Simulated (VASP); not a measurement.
# CdSe (I4/mmm) in VASP: a series of runs

Runs on CdSe. Level: PBE. Tasks: single point, relaxation of cell and atoms.

Everything below comes from runs of VASP 6.6.1. Logs are shortened: lines on timing, memory, paths and dates and some standing lists are left out, and cuts for length are marked.

## Step 1: The cell of the first run

The structure is tetragonal, space group I4/mmm (No. 139). The conventional cell has a = 5.024 Å, b = 5.024 Å, c = 4.450 Å, α = 90.00°, β = 90.00°, γ = 90.00°. Within 2.9 Å of Cd (site symmetry 4/mmm) lie 2 Se at 2.22 Å. Se (site symmetry 4/mmm) has 2 Cd at 2.22 Å within 2.9 Å.

The cell was generated, and may not be a known phase.

## Step 2: Single point, PBE

Input file INCAR:

```
SYSTEM = CdSe
ALGO = Normal
EDIFF = 1E-6
ENCUT = 520
GGA = PE
ISIF = 2
ISMEAR = 0
LASPH = .TRUE.
LCHARG = .FALSE.
LREAL = .FALSE.
LWAVE = .FALSE.
NBANDS = 16
NELM = 80
PREC = Accurate
SIGMA = 0.1
```

Input file KPOINTS:

```
k-points
0
G
  6 6 6
  0 0 0
```

Input file POSCAR:

```
CdSe
1.0
   -2.5120951700      2.5120951700      2.2249946100
    2.5120951700     -2.5120951700      2.2249946100
    2.5120951700      2.5120951700     -2.2249946100
Cd Se
1 1
Direct
    0.5000000000      0.5000000000      0.0000000000
    0.0000000000      0.0000000000      0.0000000000
```

Potentials or basis: VASP PAW PBE potentials, release 64 (Cd, Se).

On the command line:

```console
$ cat potpaw_PBE.64/Cd/POTCAR potpaw_PBE.64/Se/POTCAR > POTCAR
$ mpirun -np 1 vasp_std > vasp.out
```

OUTCAR:

```text
SYSTEM = CdSe
   EDIFF = 1E-6
   ENCUT = 520
   GGA = PE
   ISIF = 2
   ISMEAR = 0
   LASPH = .TRUE.
   LREAL = .FALSE.
   NELM = 80
   PREC = Accurate

 ion  position               nearest neighbor table
   1  0.500  0.500  0.000-   2 2.22   2 2.22
   2  0.000  0.000  0.000-   1 2.22   1 2.22

  LATTYP: Found a body centered tetragonal cell.
 ALAT       =     5.0241903400
 C/A-ratio  =     0.8857127057

  Lattice vectors:

 A1 = (  -2.5120951700,   2.5120951700,   2.2249946100)
 A2 = (   2.5120951700,  -2.5120951700,   2.2249946100)
 A3 = (   2.5120951700,   2.5120951700,  -2.2249946100)

Analysis of symmetry for initial positions (statically):
=====================================================================
 Subroutine PRICEL returns:
 Original cell was already a primitive cell.

 Routine SETGRP: Setting up the symmetry group for a
 body centered tetragonal supercell.

 Subroutine GETGRP returns: Found 16 space group operations
 (whereof 16 operations were pure point group operations)
 out of a pool of 16 trial point group operations.

The static configuration has the point symmetry D_4h.

Analysis of symmetry for dynamics (positions and initial velocities):
=====================================================================
 Subroutine PRICEL returns:
 Original cell was already a primitive cell.

 Routine SETGRP: Setting up the symmetry group for a
 body centered tetragonal supercell.

 Subroutine GETGRP returns: Found 16 space group operations
 (whereof 16 operations were pure point group operations)
 out of a pool of 16 trial point group operations.

The dynamic configuration has the point symmetry D_4h.

 Subroutine INISYM returns: Found 16 space group operations
 (whereof 16 operations are pure point group operations),
 and found     1 'primitive' translations

----------------------------------------------------------------------------------------

                                     Primitive cell

  volume of cell :      56.1644

  direct lattice vectors                    reciprocal lattice vectors
    -2.512095170  2.512095170  2.224994610     0.000000000  0.199037045  0.224719646
     2.512095170 -2.512095170  2.224994610     0.199037045  0.000000000  0.224719646
     2.512095170  2.512095170 -2.224994610     0.199037045  0.199037045  0.000000000

  length of vectors
     4.191878493  4.191878493  4.191878493     0.300191047  0.300191047  0.281480889

  position of ions in fractional coordinates (direct lattice)
     0.500000000  0.500000000  0.000000000
     0.000000000  0.000000000  0.000000000

  ion indices of the primitive-cell ions
   primitive index   ion index
                 1           1
                 2           2

----------------------------------------------------------------------------------------

 KPOINTS: k-points

Automatic generation of k-mesh.
 Grid dimensions read from file:
 generate k-points for:    6    6    6

 Generating k-lattice:

  Cartesian coordinates                     Fractional coordinates (reciprocal lattice)
     0.000000000  0.033172841  0.037453274     0.166666667  0.000000000  0.000000000
     0.033172841  0.000000000  0.037453274     0.000000000  0.166666667  0.000000000
     0.033172841  0.033172841  0.000000000     0.000000000  0.000000000  0.166666667

  Length of vectors
     0.050031841  0.050031841  0.046913481

  Shift w.r.t. Gamma in fractional coordinates (k-lattice)
     0.000000000  0.000000000  0.000000000

 Subroutine IBZKPT returns following result:
 ===========================================

 Found     30 irreducible k-points:

 Following reciprocal coordinates:
            Coordinates               Weight
  0.000000  0.000000  0.000000      1.000000
  0.166667  0.000000  0.000000      8.000000
  0.333333  0.000000 -0.000000      8.000000
  0.500000  0.000000 -0.000000      4.000000
  0.166667  0.166667  0.000000      8.000000
  0.333333  0.166667  0.000000     16.000000
[... 16 lines left out ...]
 -0.333333 -0.333333  0.166667      8.000000
 -0.166667 -0.333333  0.166667      8.000000
 [... further k-points ...]
   k-points           NKPTS =     30   k-points in BZ     NKDIM =     30   number of bands    NBANDS=     16
   number of dos      NEDOS =    301   number of ions     NIONS =      2
   total plane-waves  NPLWV =  32768
   dimension x,y,z NGX =    32 NGY =   32 NGZ =   32
   dimension x,y,z NGXF=    64 NGYF=   64 NGZF=   64
   ions per type =               1   1
   NGX,Y,Z   is equivalent  to a cutoff of  12.69, 12.69, 12.69 a.u.
   NGXF,Y,Z  is equivalent  to a cutoff of  25.38, 25.38, 25.38 a.u.
 SYSTEM =  CdSe
   PREC   = accura    normal or accurate (medium, high low for compatibility)
   ISTART =      0    job   : 0-new  1-cont  2-samecut
   ICHARG =      2    charge: 1-file 2-atom 10-const
   ISPIN  =      1    spin polarized calculation?
   LNONCOLLINEAR =      F non collinear calculations
   LSORBIT =      F    spin-orbit coupling
   LASPH  =      T    aspherical Exc in radial PAW
   ENCUT  =  520.0 eV  38.22 Ry    6.18 a.u.   7.79  7.79  7.79*2*pi/ulx,y,z
   NELM   =     80;   NELMIN=  2; NELMDL= -5     # of ELM steps
   EDIFF  = 0.1E-05   stopping-criterion for ELM
   LREAL  =      F    real-space projection
   EDIFFG = 0.1E-04   stopping-criterion for IOM
   NSW    =      0    number of steps for IOM
   IBRION =     -1    ionic relax: 0-MD 1-quasi-New 2-CG
   NFREE  =      0    steps in history (QN), initial steepest desc. (CG)
   ISIF   =      2    stress and relaxation
   ISYM   =      2    0-nonsym 1-usesym 2-fastsym
   POTIM  = 0.5000    time-step for ionic-motion
   TEBEG  =    0.0;   TEEND  =   0.0 temperature during run
   PSTRESS=    0.0 pullay stress
   NELECT =      18.0000    total number of electrons
   NUPDOWN=      -1.0000    fix difference up-down
   EMIN   =  10.00;   EMAX   =-10.00  energy-range for DOS
   EFERMI =   0.00;   METHOD = LEGACY
   ISMEAR =     0;   SIGMA  =   0.10  broadening in eV -4-tet -1-fermi 0-gaus
   EFERMI_NEDOS =   21; number of points for ismear=-14 and -15
   IALGO  =     38    algorithm
   IMIX   =      4    mixing-type and parameters
     AMIX     =   0.40;   BMIX     =  1.00
     AMIX_MAG =   1.60;   BMIX_MAG =  1.00
  volume/ion in A,a.u.               =      28.08       189.51
  Fermi-wavevector in a.u.,A,eV,Ry     =   1.120328  2.117113 17.077154  1.255135
  Thomas-Fermi vector in A             =   2.256974
   LORBIT       =      0    0 simple, 1 ext, 2 COOP (PROOUT), +10 PAW based schemes
   GGA     = PE    functional components
   LHFCALC =     F    Hartree Fock is set to
   AEXX    =    0.0000 exact exchange contribution
   IVDW    =     0    specifies the selected vdW correction
   LEPSILON=     F    determine dielectric tensor
   LRPA    =     F    only Hartree local field effects (RPA)
 non-spin polarized calculation
 Gauss-broadening in eV      SIGMA  =   0.10
  energy-cutoff  :      520.00
  volume of cell :       56.16
 maximum number of plane-waves:      1540
   NGX = 15   NGY = 15   NGZ = 15

 number of electron      18.0000004 magnetization

 Free energy of the ion-electron system (eV)
  ---------------------------------------------------
  ext. energy  EPLUGINS =         0.00000000
  ---------------------------------------------------
  free energy    TOTEN  =        -3.41223824 eV

  energy without entropy =       -3.41223824  energy(sigma->0) =       -3.41223824

 E-fermi :   1.3990     XC(G=0):  -8.9030

 val. band max:        0.8825127945   @ k =   0.5000   0.0000  -0.0000
 cond. band min:       1.8929785188   @ k =   0.5000   0.5000   0.5000
 fundamental gap:      1.0104657243
 Fermi energy:         1.3989963634

 k-point     1 :       0.0000    0.0000    0.0000
  band No.  band energies     occupation
      1     -12.7364      2.00000
      2      -7.6705      2.00000
      3      -7.6705      2.00000
      4      -7.3381      2.00000
      5      -7.2296      2.00000
      6      -7.0020      2.00000
[... 8 lines left out ...]
     15      10.3712      0.00000
     16      10.3712      0.00000

 k-point     2 :       0.1667    0.0000    0.0000
  band No.  band energies     occupation
      1     -12.4751      2.00000
      2      -7.7046      2.00000
      3      -7.7031      2.00000
      4      -7.3665      2.00000
      5      -7.3216      2.00000
      6      -7.2372      2.00000
[... 8 lines left out ...]
     15      10.9889      0.00000
     16      12.2517      0.00000

 k-point     3 :       0.3333    0.0000   -0.0000
  band No.  band energies     occupation
      1     -11.7695      2.00000
      2      -8.3679      2.00000
      3      -7.7802      2.00000
      4      -7.7773      2.00000
      5      -7.2765      2.00000
      6      -7.2523      2.00000
[... 8 lines left out ...]
     15      11.8584      0.00000
     16      13.5045      0.00000

 k-point     4 :       0.5000    0.0000   -0.0000
  band No.  band energies     occupation
      1     -11.1752      2.00000
      2      -9.1415      2.00000
      3      -7.8224      2.00000
      4      -7.8166      2.00000
      5      -7.2594      2.00000
      6      -7.2501      2.00000
[... 8 lines left out ...]
     15      11.3282      0.00000
     16      14.5077      0.00000
[... 324 lines left out ...]
 k-point    22 :      -0.1667    0.5000    0.1667
  band No.  band energies     occupation
      1     -11.6449      2.00000
      2      -8.3120      2.00000
      3      -7.7592      2.00000
      4      -7.7554      2.00000
      5      -7.2769      2.00000
      6      -7.2411      2.00000
[... 8 lines left out ...]
     15      14.0539      0.00000
     16      14.7160      0.00000

 k-point    23 :      -0.3333   -0.3333    0.1667
  band No.  band energies     occupation
      1     -11.6223      2.00000
      2      -8.3034      2.00000
      3      -7.7561      2.00000
      4      -7.7324      2.00000
      5      -7.2870      2.00000
      6      -7.2321      2.00000
[... 8 lines left out ...]
     15      13.1932      0.00000
     16      14.8410      0.00000

 k-point    24 :      -0.1667   -0.3333    0.1667
  band No.  band energies     occupation
      1     -11.2075      2.00000
      2      -9.1414      2.00000
      3      -7.8008      2.00000
      4      -7.7997      2.00000
      5      -7.2709      2.00000
      6      -7.2605      2.00000
[... 8 lines left out ...]
     15      11.1830      0.00000
     16      13.2832      0.00000

 [... further k-points ...]

------------------------ aborting loop because EDIFF is reached ----------------------------------------

  FORCE on cell =-STRESS in cart. coord.  units (eV):
  Direction    XX          YY          ZZ          XY          YZ          ZX
  --------------------------------------------------------------------------------------
  -------------------------------------------------------------------------------------
  Total       -0.1882443     -0.1882443     17.8074273      0.0000000     -0.0000000      0.0000000
  in kB       -5.3699615     -5.3699615    507.9846988      0.0000000     -0.0000000      0.0000000
  external PRESSURE =     165.7482586 kB  Pullay stress =       0.0000000 kB

 VOLUME and BASIS-vectors are now :
 -----------------------------------------------------------------------------
  energy-cutoff  :      520.00
  volume of cell :       56.16
      direct lattice vectors                 reciprocal lattice vectors
    -2.512095170  2.512095170  2.224994610     0.000000000  0.199037045  0.224719646
     2.512095170 -2.512095170  2.224994610     0.199037045  0.000000000  0.224719646
     2.512095170  2.512095170 -2.224994610     0.199037045  0.199037045  0.000000000

 POSITION                                       TOTAL-FORCE (eV/Angst)
 -----------------------------------------------------------------------------------
      0.00000      0.00000      2.22499         0.000000     -0.000000      0.000000
      0.00000      0.00000      0.00000        -0.000000      0.000000     -0.000000
 -----------------------------------------------------------------------------------
    total drift:                               -0.000000      0.000000     -0.000000

  FREE ENERGIE OF THE ION-ELECTRON SYSTEM (eV)
  ---------------------------------------------------
  free  energy   TOTEN  =        -3.4122382397 eV

  energy  without entropy=       -3.4122382397  energy(sigma->0) =       -3.41223824
```

It took 8.8 s on 1 thread of Intel Xeon 6975P-C (Granite Rapids), shared host; peak memory 0.18 GiB.

Results:

```yaml
Free_energy: -3.4122 eV
Pressure: 16.6 GPa
Band_gap_on_the_k_mesh: 1.01 eV (least direct gap 1.55 eV)
```

Caveat: the stress differs along the axes, from -1 to 51 GPa.

## Step 3: Relaxation of cell and atoms, PBE

Input file INCAR:

```
  PREC = Accurate
  ENCUT = 600
  EDIFF = 1E-7
  ISMEAR = 0
  SIGMA = 0.1
  LREAL = F
  LASPH = T
  NELM = 100
  ALGO = Normal
  ISIF = 3
  LWAVE = F
  LCHARG = F
  GGA = PE
  IBRION = 2
  NSW = 90
  EDIFFG = -0.04
```

Input file KPOINTS:

```
Automatic mesh
0
Gamma
  6 6 6
```

POSCAR is that of step 2.

Potentials or basis: VASP PAW PBE potentials, release 64 (Cd, Se).

On the command line:

```console
$ cat potpaw_PBE.64/Cd/POTCAR potpaw_PBE.64/Se/POTCAR > POTCAR
$ mpirun -np 1 vasp_std > vasp.out
```

OUTCAR:

```text
PREC = Accurate
   ENCUT = 600
   EDIFF = 1E-7
   ISMEAR = 0
   LREAL = F
   LASPH = T
   NELM = 100
   ISIF = 3
   GGA = PE
   IBRION = 2
   NSW = 90
   EDIFFG = -0.04

 ion  position               nearest neighbor table
   1  0.500  0.500  0.000-   2 2.22   2 2.22
   2  0.000  0.000  0.000-   1 2.22   1 2.22

  LATTYP: Found a body centered tetragonal cell.
 ALAT       =     5.0241903400
 C/A-ratio  =     0.8857127057

  Lattice vectors:

 A1 = (  -2.5120951700,   2.5120951700,   2.2249946100)
 A2 = (   2.5120951700,  -2.5120951700,   2.2249946100)
 A3 = (   2.5120951700,   2.5120951700,  -2.2249946100)

Analysis of symmetry for initial positions (statically):
[... 185 lines left out ...]
  external PRESSURE =     165.1893851 kB  Pullay stress =       0.0000000 kB
[... 866 lines left out ...]
      2      -3.3427      2.00000
      3      -3.2433      2.00000
      4      -3.1434      2.00000
      5      -2.5982      2.00000
      6      -2.5832      2.00000
      7       1.5569      2.00000
      8       4.3540      2.00000
      9       4.5772      2.00000
     10       9.8781      0.00000
     11      11.9753      0.00000
     12      13.8941      0.00000
     13      15.9426      0.00000

 [... further k-points ...]

[... ionic steps 4 to 13 ...]

--------------------------------------- Ionic step       14  -------------------------------------------

 number of electron      18.0000001 magnetization

 E-fermi :   2.1406     XC(G=0):  -9.9178
[... 460 lines left out ...]
--------------------------------------- Ionic step       16  -------------------------------------------

 number of electron      18.0000002 magnetization

 Free energy of the ion-electron system (eV)
  ---------------------------------------------------
  ext. energy  EPLUGINS =         0.00000000
  ---------------------------------------------------
  free energy    TOTEN  =        -5.19881081 eV

  energy without entropy =       -5.19530117  energy(sigma->0) =       -5.19705599

 E-fermi :   2.3015     XC(G=0): -10.0038

 val. band max:        2.2400105785   @ k =   0.5000   0.0000  -0.0000
 cond. band min:       2.3587749307   @ k =   0.0000   0.0000   0.0000
 fundamental gap:      0.1187643522
 Fermi energy:         2.3014954892
[... 413 lines left out ...]
  FREE ENERGIE OF THE ION-ELECTRON SYSTEM (eV)
  ---------------------------------------------------
  free  energy   TOTEN  =        -5.1988108082 eV

  energy  without entropy=       -5.1953011712  energy(sigma->0) =       -5.19705599

 reached required accuracy - stopping structural energy minimisation
```

OSZICAR:

```text
N       E                     dE             d eps       ncg     rms          rms(c)
DAV:   1     0.110971405316E+03    0.11097E+03   -0.95216E+03   780   0.139E+03
DAV:   2     0.324247352316E+00   -0.11065E+03   -0.10461E+03   880   0.304E+02
DAV:   3    -0.408782142154E+01   -0.44121E+01   -0.43993E+01   895   0.595E+01
[... 178 lines left out ...]
DAV:   2    -0.519923431037E+01    0.89676E-03   -0.93413E-04   835   0.375E-01    0.992E-02
DAV:   3    -0.519880725626E+01    0.42705E-03   -0.69336E-04   850   0.270E-01    0.316E-02
DAV:   4    -0.519881100300E+01   -0.37467E-05   -0.58055E-05   795   0.939E-02    0.165E-02
DAV:   5    -0.519881075402E+01    0.24898E-06   -0.63064E-07   870   0.109E-02    0.420E-03
DAV:   6    -0.519881080823E+01   -0.54205E-07   -0.11029E-07   437   0.367E-03
  16 F= -.51988108E+01 E0= -.51970560E+01  d E =-.285551E-03
```

CONTCAR:

```text
CdSe
   1.00000000000000
    -2.0363419851217350    2.0363419851217350    2.8590782049419916
     2.0363419851217350   -2.0363419851217350    2.8590782049419916
     2.0363419851217350    2.0363419851217350   -2.8590782049419916
  Cd              Se
     1     1
Direct
     0.5000000000000000    0.5000000000000000    0.0000000000000000
     1.0000000000000000    0.0000000000000000    0.0000000000000000

  0.00000000E+00  0.00000000E+00  0.00000000E+00
  0.00000000E+00  0.00000000E+00  0.00000000E+00
```

It took 2.4 min on 1 thread of Intel Xeon 6975P-C (Granite Rapids), shared host; peak memory 0.24 GiB.

What came out:

- Free energy: -5.1988 eV
- Relaxed volume: 23.71 Å³/atom
- Relaxed cell: a = 4.058 Å, b = 4.058 Å, c = 4.058 Å, α = 119.76°, β = 119.76°, γ = 90.41°
- Space group after relaxing (to 0.1 Å): Fm-3m (No. 225)
- Pressure after relaxing: 0.0 GPa
- Band gap on the k mesh: zero (bands 9 and 10 overlap by 0.43 eV)

Stress tensor (GPa, compression positive):
```
-0.05  0.00  0.00
 0.00 -0.05  0.00
 0.00  0.00  0.19
```

Final structure:
```yaml
crystal:
  lattice:
    - [-2.03634, 2.03634, 2.85908]
    - [2.03634, -2.03634, 2.85908]
    - [2.03634, 2.03634, -2.85908]
  atoms:
    - { symbol: Cd, position: [0.50000, 0.50000, 0.00000] }
    - { symbol: Se, position: [0.00000, 0.00000, 0.00000] }
```

Levels at points of the mesh, in eV from the Fermi level:
```
           k point  band 6  band 7  band 8  band 9  band 10  band 11  band 12  band 13
(0.00, 0.00, 0.00)   -7.92   -0.67   -0.62   -0.62     0.06     8.61     9.68     9.68
(0.50, 0.00, 0.00)   -7.79   -4.96   -0.09   -0.06     3.00     5.21     5.28     5.89
(0.50, 0.50, 0.00)   -7.27   -4.10   -2.10   -2.03    -0.47     5.46     9.66    10.20
(0.50, 0.50, 0.50)   -7.25   -4.11   -2.09   -2.09    -0.49     5.42     9.73    10.25
```

Caveat: the volume moved by over 15 % at a fixed basis, so the end points are rough; semilocal functionals underestimate gaps, and a narrow one can read as zero.

The gap in the log of VASP goes by the Fermi energy; the results here count the filled bands.